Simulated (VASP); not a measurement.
# Ga2O (P-3m1) in VASP: notebook, part 2 of 2

VASP 6.6.1. The steps go on from the part before.

### 3 Vibrations by perturbation theory, PBEsol (15.64 Å³/atom)

This run uses another cell than the first one, of 15.64 Å³/atom.

Contents of INCAR:

```
  ALGO = Normal
  EDIFF = 1E-8
  ENCUT = 600
  GGA = PS
  GGA_COMPAT = F
  IBRION = 8
  ISIF = 2
  ISMEAR = -1
  KPAR = 4
  LASPH = T
  LCHARG = F
  LREAL = F
  LWAVE = F
  NBANDS = 41
  NELM = 120
  NSW = 1
  PREC = Accurate
  SIGMA = 0.15
```

Contents of KPOINTS:

```
k-points
0
Gamma
  12 12 4
```

Contents of POSCAR:

```
Ga2O
1.0
    3.0278639175      0.0000000000      0.0000000000
   -1.5139319587      2.6222070717      0.0000000000
    0.0000000000      0.0000000000     11.8198800991
Ga O
4 2
Direct
    0.0000000000      0.0000000000      0.3944579173
    0.0000000000      0.0000000000      0.6055420827
    0.6666666667      0.3333333333      0.1011654222
    0.3333333333      0.6666666667      0.8988345778
    0.6666666667      0.3333333333      0.3263786488
    0.3333333333      0.6666666667      0.6736213512
```

Potentials or basis: VASP PAW PBE potentials, release 64 (Ga_d, O).

Launch:

```console
cat potpaw_PBE.64/Ga_d/POTCAR potpaw_PBE.64/O/POTCAR > POTCAR
mpirun -np 4 vasp_std > vasp.out
```

OUTCAR:

```text
EDIFF = 1E-8
   ENCUT = 600
   GGA = PS
   IBRION = 8
   ISIF = 2
   ISMEAR = -1
   LASPH = T
   LREAL = F
   NELM = 120
   NSW = 1
   PREC = Accurate

 ion  position               nearest neighbor table
   1  0.000  0.000  0.394-   5 1.92   5 1.92   5 1.92   2 2.49
   2  0.000  0.000  0.606-   6 1.92   6 1.92   6 1.92   1 2.49
   3  0.667  0.333  0.101-
   4  0.333  0.667  0.899-
   5  0.667  0.333  0.326-   1 1.92   1 1.92   1 1.92
   6  0.333  0.667  0.674-   2 1.92   2 1.92   2 1.92

  LATTYP: Found a hexagonal cell.
 ALAT       =     3.0278639175
 C/A-ratio  =     3.9037025511

  Lattice vectors:

 A1 = (   3.0278639175,   0.0000000000,   0.0000000000)
 A2 = (  -1.5139319587,   2.6222070717,   0.0000000000)
 A3 = (   0.0000000000,   0.0000000000,  11.8198800991)

Analysis of symmetry for initial positions (statically):
=====================================================================
 Subroutine PRICEL returns:
 Original cell was already a primitive cell.

 Routine SETGRP: Setting up the symmetry group for a
 hexagonal supercell.

 Subroutine GETGRP returns: Found 12 space group operations
 (whereof 12 operations were pure point group operations)
 out of a pool of 24 trial point group operations.

The static configuration has the point symmetry D_3d.

Analysis of symmetry for dynamics (positions and initial velocities):
=====================================================================
 Subroutine PRICEL returns:
 Original cell was already a primitive cell.

 Routine SETGRP: Setting up the symmetry group for a
 hexagonal supercell.
[... 1259 lines left out ...]
  free  energy   TOTEN  =       -29.1660076958 eV

  energy  without entropy=      -29.0610526585  energy(sigma->0) =      -29.11353018

[... ionic steps 2 to 15 ...]

--------------------------------------- Ionic step       16  -------------------------------------------

------------------------ aborting loop because EDIFF is reached ----------------------------------------

[... ionic steps 17 to 17 ...]

--------------------------------------- Ionic step       18  -------------------------------------------

 Free energy of the ion-electron system (eV)
  ---------------------------------------------------
  ---------------------------------------------------
  free energy    TOTEN  =        -0.39436058 eV

  energy without entropy =       -0.39438484

------------------------ aborting loop because EDIFF is reached ----------------------------------------

 INTERNAL STRAIN TENSOR  FOR ION    5  DIRECTION 3   (eV/Angst):
 -----------------------------------------------------------------------------
     7.77018  0.00000  0.00000
     0.00000  7.77018 -0.00000
     0.00000  0.00000 10.74887

 INTERNAL STRAIN TENSOR FOR ION    6 for displacements in x,y,z  (eV/Angst):
          X           Y           Z          XY          YZ          ZX
  --------------------------------------------------------------------------------
  x     0.00000    -0.00000    -0.00000     6.62932    -0.00000    -7.91315
  y     6.62932    -6.62932     0.00000    -0.00000    -8.15005    -0.00000
  z    -7.77018    -7.77018   -10.74887    -0.00000    -0.00000    -0.00000

 SECOND DERIVATIVES (NOT SYMMETRIZED)
 ------------------------------------
               1X          1Y          1Z          2X          2Y          2Z          3X          3Y          3Z          4X          4Y          4Z          5X          5Y          5Z          6X          6Y          6Z
  1X    -9.582586   -0.000000   -0.000000    0.050190    0.000000    0.000000   -0.013328   -0.000000   -0.000000   -0.011641   -0.000000   -0.000000    9.268696    0.000000   -0.000000    0.288669    0.000000    0.000000
  1Y    -0.000000   -9.582586    0.000000    0.000000    0.050190    0.000000   -0.000000   -0.013328    0.000000   -0.000000   -0.011641    0.000000    0.000000    9.268696    0.000000    0.000000    0.288669    0.000000
  1Z     0.000000    0.000000  -14.466748   -0.000000    0.000000    4.778080    0.000000    0.000000    1.190433    0.000000   -0.000000   -0.071994   -0.000000   -0.000000    8.179217    0.000000    0.000000    0.391011
  2X     0.050190    0.000000    0.000000   -9.582586   -0.000000   -0.000000   -0.011641   -0.000000   -0.000000   -0.013328   -0.000000   -0.000000    0.288669    0.000000    0.000000    9.268696    0.000000   -0.000000
  2Y     0.000000    0.050190    0.000000   -0.000000   -9.582586    0.000000   -0.000000   -0.011641    0.000000   -0.000000   -0.013328    0.000000    0.000000    0.288669    0.000000    0.000000    9.268696    0.000000
  2Z    -0.000000    0.000000    4.778080    0.000000    0.000000  -14.466748    0.000000   -0.000000   -0.071994    0.000000    0.000000    1.190433    0.000000    0.000000    0.391011   -0.000000   -0.000000    8.179217
  3X    -0.012568   -0.000000   -0.000000   -0.010604   -0.000000    0.000000   -0.304914   -0.000000    0.000000    0.187578    0.000000   -0.000000    0.148168    0.000000    0.000000   -0.007658   -0.000000    0.000000
  3Y    -0.000000   -0.012568   -0.000000   -0.000000   -0.010604    0.000000   -0.000000   -0.304914    0.000000    0.000000    0.187578    0.000000    0.000000    0.148168    0.000000   -0.000000   -0.007658   -0.000000
  3Z    -0.000000    0.000000    1.303964    0.000000    0.000000    0.037057   -0.000000    0.000000   -1.585819   -0.000000    0.000000    1.226776   -0.000000    0.000000   -0.979487    0.000000    0.000000   -0.002492
  4X    -0.010604   -0.000000    0.000000   -0.012568   -0.000000   -0.000000    0.187578    0.000000   -0.000000   -0.304914   -0.000000    0.000000   -0.007658   -0.000000    0.000000    0.148168    0.000000    0.000000
  4Y    -0.000000   -0.010604    0.000000   -0.000000   -0.012568   -0.000000    0.000000    0.187578    0.000000   -0.000000   -0.304914    0.000000   -0.000000   -0.007658   -0.000000    0.000000    0.148168    0.000000
  4Z     0.000000    0.000000    0.037057   -0.000000    0.000000    1.303964   -0.000000    0.000000    1.226776   -0.000000    0.000000   -1.585819    0.000000    0.000000   -0.002492   -0.000000    0.000000   -0.979487
  5X     9.286103    0.000000    0.000000    0.309167    0.000000   -0.000000    0.166968    0.000000   -0.000000    0.011001    0.000000   -0.000000   -9.764748   -0.000000    0.000000   -0.008491   -0.000000    0.000000
  5Y     0.000000    9.286103    0.000000    0.000000    0.309167   -0.000000    0.000000    0.166968    0.000000    0.000000    0.011001    0.000000   -0.000000   -9.764748    0.000000   -0.000000   -0.008491    0.000000
  5Z     0.000000    0.000000    8.069197    0.000000    0.000000    0.284248    0.000000    0.000000   -0.862364    0.000000   -0.000000    0.106100    0.000000   -0.000000   -7.484427    0.000000    0.000000   -0.112754
  6X     0.309167    0.000000   -0.000000    9.286103    0.000000    0.000000    0.011001    0.000000   -0.000000    0.166968    0.000000   -0.000000   -0.008491   -0.000000    0.000000   -9.764748   -0.000000    0.000000
  6Y     0.000000    0.309167   -0.000000    0.000000    9.286103    0.000000    0.000000    0.011001    0.000000    0.000000    0.166968    0.000000   -0.000000   -0.008491    0.000000   -0.000000   -9.764748    0.000000
  6Z     0.000000    0.000000    0.284248    0.000000    0.000000    8.069197    0.000000   -0.000000    0.106100    0.000000    0.000000   -0.862364    0.000000    0.000000   -0.112754    0.000000   -0.000000   -7.484427

 Eigenvectors and eigenvalues of the dynamical matrix
 ----------------------------------------------------

   1 f  =   13.501070 THz    84.829728 2PiTHz  450.347235 cm-1    55.835916 meV
             X         Y         Z           dx          dy          dz
      0.000000  0.000000  4.662445     0.281963    0.105767    0.000000
      0.000000  0.000000  7.157435     0.281963    0.105767   -0.000000
      1.513932  0.874069  1.195763     0.003969    0.001489   -0.000000
     -0.000000  1.748138 10.624117     0.003969    0.001489    0.000000
      1.513932  0.874069  3.857756    -0.599004   -0.224692   -0.000000
     -0.000000  1.748138  7.962124    -0.599004   -0.224692    0.000000
[... 145 lines left out ...]
  18 f/i=    0.061378 THz     0.385650 2PiTHz    2.047352 cm-1     0.253839 meV
             X         Y         Z           dx          dy          dz
      0.000000  0.000000  4.662445    -0.413310   -0.164467   -0.000000
      0.000000  0.000000  7.157435    -0.413310   -0.164467   -0.000000
      1.513932  0.874069  1.195763    -0.470904   -0.187385   -0.000000
     -0.000000  1.748138 10.624117    -0.470904   -0.187385   -0.000000
      1.513932  0.874069  3.857756    -0.197673   -0.078659   -0.000000
     -0.000000  1.748138  7.962124    -0.197673   -0.078659   -0.000000

--------------------------------------------------------------------------------------------------------

 ELASTIC MODULI CONTR FROM IONIC RELAXATION (kBar)
 Direction    XX          YY          ZZ          XY          YZ          ZX
 --------------------------------------------------------------------------------
 XX        -510.7976   -124.3235   -339.6175     -0.0000    260.7800      0.0000
 YY        -124.3235   -510.7976   -339.6175     -0.0000   -260.7800     -0.0000
 ZZ        -339.6175   -339.6175  -1122.5623     -0.0000     -0.0000      0.0000
 XY          -0.0000     -0.0000     -0.0000   -193.2370     -0.0000    213.9973
 YZ         260.7800   -260.7800     -0.0000     -0.0000   -404.2717     -0.0000
 ZX           0.0000     -0.0000      0.0000    213.9973     -0.0000   -244.1481
 --------------------------------------------------------------------------------
```

It took 27 min on 4 MPI ranks of Intel Xeon 6975P-C (Granite Rapids), shared host; peak memory 2.3 GiB.

What came out:

| Property | Result |
| --- | --- |
| Highest phonon frequency at Γ, LO-TO splitting left out | 450 cm⁻¹ |

Phonon frequencies in cm⁻¹ (negative: imaginary):
| q point | frequencies |
| --- | --- |
| (0.000, 0.000, 0.000) | -2 -2 0 31 31 42 43 43 67 67 102 179 408 411 446 446 450 450 |

Caveat: the PAW data sets were made with another functional, which shifts forces and pressure a little.
